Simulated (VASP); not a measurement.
# Ta12Si in VASP: relaxation of the atoms with LDA

Aim: the relaxation of the atoms of Ta12Si with LDA.

Everything below comes from runs of VASP 6.6.1. Logs are shortened: lines on timing, memory, paths and dates and some standing lists are left out, and cuts for length are marked.

### 1 The cell of the first run

The cell holds a slab with vacuum, 13 atoms: a = 5.634 Å, b = 5.634 Å, c = 19.944 Å, α = 90.00°, β = 90.00°, γ = 109.47°.

### 2 Relaxation of the atoms, LDA

INCAR

```
SYSTEM = Ta12Si
PREC = Accurate
ENCUT = 520
EDIFF = 1E-6
ISMEAR = 0
SIGMA = 0.1
LREAL = .FALSE.
LASPH = .TRUE.
NELM = 60
ALGO = Normal
ISIF = 2
LWAVE = .FALSE.
LCHARG = .FALSE.
LDIPOL = .TRUE.
IDIPOL = 3
DIPOL = 0.5 0.5 0.329
GGA = CA
IBRION = 2
NSW = 50
EDIFFG = -0.025
KPAR = 4
```

KPOINTS

```
Automatic mesh
0
G
  5 5 1
  0 0 0
```

POSCAR

```
Ta12Si
1.0
    5.6341016690      0.0000000000      0.0000000000
   -1.8780338897      5.3118819947      0.0000000000
    0.0000000000      0.0000000000     19.9444203651
Ta Si
12 1
Selective dynamics
Direct
    0.2500000000      0.2500000000      0.2005573452  F F F
    0.2500000000      0.7500000000      0.2005573452  F F F
    0.7500000000      0.2500000000      0.2005573452  F F F
    0.7500000000      0.7500000000      0.2005573452  F F F
    0.0000000000      0.0000000000      0.3119800438  F F F
    0.0000000000      0.5000000000      0.3119800438  F F F
    0.5000000000      0.0000000000      0.3119800438  F F F
    0.5000000000      0.5000000000      0.3119800438  F F F
    0.2500000000      0.2500000000      0.4233976325  T T T
    0.2500000000      0.7500000000      0.4233976325  T T T
    0.7500000000      0.2500000000      0.4233976325  T T T
    0.7500000000      0.7500000000      0.4233976325  T T T
    0.4166666667      0.4166666667      0.5286902388  F F T
```

Potentials or basis: VASP PAW LDA potentials, release 64 (Ta_pv, Si).

Run with:

```sh
cat potpaw_LDA.64/Ta_pv/POTCAR potpaw_LDA.64/Si/POTCAR > POTCAR
mpirun -np 4 vasp_std > vasp.out
```

OUTCAR:

```text
SYSTEM = Ta12Si
   PREC = Accurate
   ENCUT = 520
   EDIFF = 1E-6
   ISMEAR = 0
   LREAL = .FALSE.
   LASPH = .TRUE.
   NELM = 60
   ISIF = 2
   GGA = CA
   IBRION = 2
   NSW = 50
   EDIFFG = -0.025

 ion  position               nearest neighbor table
   1  0.250  0.250  0.201-   5 2.75   8 2.75   2 2.82   2 2.82   3 2.82   3 2.82   7 3.20   6 3.20
                             4 3.25   4 3.25
   2  0.250  0.750  0.201-   6 2.75   7 2.75   1 2.82   1 2.82   4 2.82   4 2.82   5 3.20   8 3.20
                             3 3.25   3 3.25
   3  0.750  0.250  0.201-   6 2.75   7 2.75   4 2.82   4 2.82   1 2.82   1 2.82   5 3.20   8 3.20
                             2 3.25   2 3.25
   4  0.750  0.750  0.201-   5 2.75   8 2.75   3 2.82   3 2.82   2 2.82   2 2.82   7 3.20   6 3.20
                             1 3.25   1 3.25
   5  0.000  0.000  0.312-   9 2.75  12 2.75   1 2.75   4 2.75   6 2.82   6 2.82   7 2.82   7 2.82
                            11 3.20  10 3.20   3 3.20   2 3.20   8 3.25   8 3.25
   6  0.000  0.500  0.312-  10 2.75  11 2.75   2 2.75   3 2.75   5 2.82   5 2.82   8 2.82   8 2.82
                             9 3.20  12 3.20   1 3.20   4 3.20   7 3.25   7 3.25
   7  0.500  0.000  0.312-  10 2.75  11 2.75   2 2.75   3 2.75   8 2.82   8 2.82   5 2.82   5 2.82
                             9 3.20  12 3.20   1 3.20   4 3.20   6 3.25   6 3.25
   8  0.500  0.500  0.312-   9 2.75  12 2.75   1 2.75   4 2.75   7 2.82   7 2.82   6 2.82   6 2.82
                            11 3.20  10 3.20   3 3.20   2 3.20   5 3.25   5 3.25
   9  0.250  0.250  0.423-  13 2.36   8 2.75   5 2.75  10 2.82  10 2.82  11 2.82  11 2.82   6 3.20
                             7 3.20  12 3.25  12 3.25
  10  0.250  0.750  0.423-   6 2.75   7 2.75   9 2.82   9 2.82  12 2.82  12 2.82  13 3.16   8 3.20
                             5 3.20  11 3.25  11 3.25
  11  0.750  0.250  0.423-   6 2.75   7 2.75  12 2.82  12 2.82   9 2.82   9 2.82  13 3.16   8 3.20
                             5 3.20  10 3.25  10 3.25
  12  0.750  0.750  0.423-   5 2.75   8 2.75  11 2.82  11 2.82  10 2.82  10 2.82  13 3.02   6 3.20
                             7 3.20   9 3.25   9 3.25
  13  0.417  0.417  0.529-   9 2.36  12 3.02  10 3.16  11 3.16

  LATTYP: Found a base centered orthorhombic cell.
 ALAT       =     6.5057002304
 B/A-ratio  =     1.4142135624
 C/A-ratio  =     3.0656838862

  Lattice vectors:

 A1 = (   5.6341016690,   0.0000000000,   0.0000000000)
 A2 = (  -1.8780338897,   5.3118819947,   0.0000000000)
 A3 = (   0.0000000000,   0.0000000000,  19.9444203651)

Analysis of symmetry for initial positions (statically):
=====================================================================
 Subroutine PRICEL returns:
 Original cell was already a primitive cell.

 Routine SETGRP: Setting up the symmetry group for a
 base centered orthorhombic supercell.

 Subroutine GETGRP returns: Found  2 space group operations
 (whereof  2 operations were pure point group operations)
 out of a pool of  8 trial point group operations.

The static configuration has the point symmetry C_1h.

Analysis of symmetry for dynamics (positions and initial velocities):
=====================================================================
 Subroutine PRICEL returns:
 Original cell was already a primitive cell.

 Routine SETGRP: Setting up the symmetry group for a
 base centered orthorhombic supercell.

 Subroutine GETGRP returns: Found  2 space group operations
 (whereof  2 operations were pure point group operations)
 out of a pool of  8 trial point group operations.

The dynamic configuration has the point symmetry C_1h.

Analysis of constrained symmetry for selective dynamics:
=====================================================================
 Subroutine PRICEL returns:
 Original cell was already a primitive cell.

 Routine SETGRP: Setting up the symmetry group for a
 base centered orthorhombic supercell.

 Subroutine GETGRP returns: Found  2 space group operations
 (whereof  2 operations were pure point group operations)
 out of a pool of  8 trial point group operations.

The constrained configuration has the point symmetry C_1h.

 Subroutine INISYM returns: Found  2 space group operations
 (whereof  2 operations are pure point group operations),
 and found     1 'primitive' translations

----------------------------------------------------------------------------------------

                                     Primitive cell

  volume of cell :     596.8903

  direct lattice vectors                    reciprocal lattice vectors
[... 79 lines left out ...]
   dimension x,y,z NGXF=    84 NGYF=   84 NGZF=  300
   ions per type =              12   1
   NGX,Y,Z   is equivalent  to a cutoff of  12.39, 12.39, 12.50 a.u.
   NGXF,Y,Z  is equivalent  to a cutoff of  24.79, 24.79, 25.01 a.u.
 SYSTEM =  Ta12Si
   PREC   = accura    normal or accurate (medium, high low for compatibility)
   ISTART =      0    job   : 0-new  1-cont  2-samecut
   ICHARG =      2    charge: 1-file 2-atom 10-const
   ISPIN  =      1    spin polarized calculation?
   LNONCOLLINEAR =      F non collinear calculations
   LSORBIT =      F    spin-orbit coupling
   LASPH  =      T    aspherical Exc in radial PAW
   ENCUT  =  520.0 eV  38.22 Ry    6.18 a.u.  10.48 10.48 37.08*2*pi/ulx,y,z
   NELM   =     60;   NELMIN=  2; NELMDL= -5     # of ELM steps
   EDIFF  = 0.1E-05   stopping-criterion for ELM
   LREAL  =      F    real-space projection
   EDIFFG = -.3E-01   stopping-criterion for IOM
   NSW    =     50    number of steps for IOM
   IBRION =      2    ionic relax: 0-MD 1-quasi-New 2-CG
   NFREE  =      1    steps in history (QN), initial steepest desc. (CG)
   ISIF   =      2    stress and relaxation
   ISYM   =      2    0-nonsym 1-usesym 2-fastsym
   POTIM  = 0.5000    time-step for ionic-motion
   TEBEG  =    0.0;   TEEND  =   0.0 temperature during run
   PSTRESS=    0.0 pullay stress
   NELECT =     136.0000    total number of electrons
   NUPDOWN=      -1.0000    fix difference up-down
   EMIN   =  10.00;   EMAX   =-10.00  energy-range for DOS
   EFERMI =   0.00;   METHOD = LEGACY
   ISMEAR =     0;   SIGMA  =   0.10  broadening in eV -4-tet -1-fermi 0-gaus
   EFERMI_NEDOS =   21; number of points for ismear=-14 and -15
   IALGO  =     38    algorithm
   IMIX   =      4    mixing-type and parameters
     AMIX     =   0.40;   BMIX     =  1.00
     AMIX_MAG =   1.60;   BMIX_MAG =  1.00
  volume/ion in A,a.u.               =      45.91       309.85
  Fermi-wavevector in a.u.,A,eV,Ry     =   0.999899  1.889536 13.603088  0.999799
  Thomas-Fermi vector in A             =   2.132220
   LORBIT       =      0    0 simple, 1 ext, 2 COOP (PROOUT), +10 PAW based schemes
   GGA     = CA    functional components
   LHFCALC =     F    Hartree Fock is set to
   AEXX    =    0.0000 exact exchange contribution
   IVDW    =     0    specifies the selected vdW correction
   LEPSILON=     F    determine dielectric tensor
   LRPA    =     F    only Hartree local field effects (RPA)
 conjugate gradient relaxation of ions
 non-spin polarized calculation
 Gauss-broadening in eV      SIGMA  =   0.10
  energy-cutoff  :      520.00
  volume of cell :      596.89
 maximum number of plane-waves:     16108
 NGX is ok and might be reduce to    42

--------------------------------------- Ionic step        1  -------------------------------------------

 number of electron     135.9999980 magnetization

 Free energy of the ion-electron system (eV)
  ---------------------------------------------------
  ext. energy  EPLUGINS =         0.00000000
  ---------------------------------------------------
  free energy    TOTEN  =      -149.55335892 eV

  energy without entropy =     -149.45197948  energy(sigma->0) =     -149.50266920

------------------------ aborting loop because EDIFF is reached ----------------------------------------

  FORCE on cell =-STRESS in cart. coord.  units (eV):
  Direction    XX          YY          ZZ          XY          YZ          ZX
  --------------------------------------------------------------------------------------
  -------------------------------------------------------------------------------------
  Total      -10.4867624     -9.6350998      1.7008895      1.2044328      1.7396445      1.2301144
  in kB      -28.1486449    -25.8626059      4.5655400      3.2329474      4.6695666      3.3018821
  external PRESSURE =     -16.4819036 kB  Pullay stress =       0.0000000 kB
[... 122 lines left out ...]
  FREE ENERGIE OF THE ION-ELECTRON SYSTEM (eV)
  ---------------------------------------------------
  free  energy   TOTEN  =      -149.8082979202 eV

  energy  without entropy=     -149.7188446862  energy(sigma->0) =     -149.76357130

 dipolmoment           0.000000      0.000000     -0.002183 electrons x Angstroem

 vacuum level on the upper side and lower side of the slab       (xc-potential included)         0.042        -0.057

[... ionic steps 4 to 14 ...]

--------------------------------------- Ionic step       15  -------------------------------------------

 number of electron     136.0000000 magnetization

------------------------ aborting loop because EDIFF is reached ----------------------------------------
[... 89 lines left out ...]
--------------------------------------- Ionic step       17  -------------------------------------------

 number of electron     136.0000000 magnetization

 dipolmoment           0.000000      0.000000      0.017311 electrons x Angstroem

 Free energy of the ion-electron system (eV)
  ---------------------------------------------------
  ext. energy  EPLUGINS =         0.00000000
  ---------------------------------------------------
  free energy    TOTEN  =      -150.05332994 eV

  energy without entropy =     -149.96696366  energy(sigma->0) =     -150.01014680

 E-fermi :  -0.7415     XC(G=0):  -5.9190

 val. band max:       -0.7819056806   @ k =  -0.4000   0.4000   0.0000
 cond. band min:      -0.7396063987   @ k =  -0.4000   0.2000   0.0000
 fundamental gap:      0.0422992819
 Fermi energy:        -0.7414748853

 k-point     1 :       0.0000    0.0000    0.0000
  band No.  band energies     occupation
      1     -35.1375      2.00000
      2     -35.1360      2.00000
      3     -35.1051      2.00000
      4     -35.0764      2.00000
      5     -35.0327      2.00000
      6     -35.0180      2.00000
[... 736 lines left out ...]
     79       0.8339      0.00000
     80       0.9471      0.00000
 [bands above 80 left out]

------------------------ aborting loop because EDIFF is reached ----------------------------------------

 vacuum level on the upper side and lower side of the slab       (xc-potential included)        -0.065        -0.158

  FORCE on cell =-STRESS in cart. coord.  units (eV):
  Direction    XX          YY          ZZ          XY          YZ          ZX
  --------------------------------------------------------------------------------------
  -------------------------------------------------------------------------------------
  Total      -11.6305168    -10.9583733     -0.8443708      0.9505545      4.0176363      2.8408981
  in kB      -31.2187188    -29.4145463     -2.2664664      2.5514853     10.7841690      7.6255597
  external PRESSURE =     -20.9665772 kB  Pullay stress =       0.0000000 kB
[... 28 lines left out ...]
  FREE ENERGIE OF THE ION-ELECTRON SYSTEM (eV)
  ---------------------------------------------------
  free  energy   TOTEN  =      -150.0533299356 eV

  energy  without entropy=     -149.9669636570  energy(sigma->0) =     -150.01014680

 reached required accuracy - stopping structural energy minimisation

 vacuum level on the upper side and lower side of the slab         4.232         4.135
```

Run time: 52 min. Hardware: 4 MPI ranks of Intel Xeon Platinum 8259CL at 2.50GHz (Skylake/Cascade Lake), shared host; peak memory 0.69 GiB.

Results:

- Free energy: -150.0533 eV
- Energy gained by relaxing: 38.5 meV/atom
- Ionic steps: 17
- Band gap on the k mesh: zero (bands 68 and 69 overlap by 0.67 eV)

Step by step:
```csv
step,energy change (eV),largest force on free atoms (eV/Å),pressure (GPa)
1,0.0000,1.3650,-1.65
2,-0.1685,0.7513,-1.91
3,-0.2549,1.3695,-2.18
4,-0.3748,1.0112,-2.29
5,-0.4398,0.6030,-2.33
6,-0.4724,0.3911,-2.33
7,-0.4861,0.4235,-2.31
8,-0.4928,0.1675,-2.28
9,-0.4928,0.1665,-2.28
10,-0.4973,0.0967,-2.19
11,-0.4995,0.0466,-2.09
12,-0.4995,0.0487,-2.08
13,-0.4998,0.0264,-2.08
14,-0.4998,0.0370,-2.08
15,-0.4999,0.0268,-2.09
16,-0.4999,0.0264,-2.09
17,-0.5000,0.0085,-2.10
```

Final structure:
```yaml
crystal:
  lattice:
    - [5.63410, 0.00000, 0.00000]
    - [-1.87803, 5.31188, 0.00000]
    - [0.00000, 0.00000, 19.94442]
  atoms:
    - { symbol: Ta, position: [0.25000, 0.25000, 0.20056] }
    - { symbol: Ta, position: [0.25000, 0.75000, 0.20056] }
    - { symbol: Ta, position: [0.75000, 0.25000, 0.20056] }
    - { symbol: Ta, position: [0.75000, 0.75000, 0.20056] }
    - { symbol: Ta, position: [0.00000, 0.00000, 0.31198] }
    - { symbol: Ta, position: [0.00000, 0.50000, 0.31198] }
    - { symbol: Ta, position: [0.50000, 0.00000, 0.31198] }
    - { symbol: Ta, position: [0.50000, 0.50000, 0.31198] }
    - { symbol: Ta, position: [0.20953, 0.20953, 0.42021] }
    - { symbol: Ta, position: [0.24539, 0.71759, 0.42900] }
    - { symbol: Ta, position: [0.71759, 0.24539, 0.42900] }
    - { symbol: Ta, position: [0.74470, 0.74470, 0.43207] }
    - { symbol: Si, position: [0.41667, 0.41667, 0.51774] }
```

Levels at points of the mesh, in eV from the Fermi level:
```tsv
k point	band 64	band 65	band 66	band 67	band 68	band 69	band 70	band 71
(0.00, 0.00, 0.00)	-0.06	0.07	0.13	0.22	0.39	0.62	0.66	1.20
```

Caveat: spin-orbit coupling is left out, which moves the levels of the heavy elements.

The gap in the log of VASP goes by the Fermi energy; the results here count the filled bands.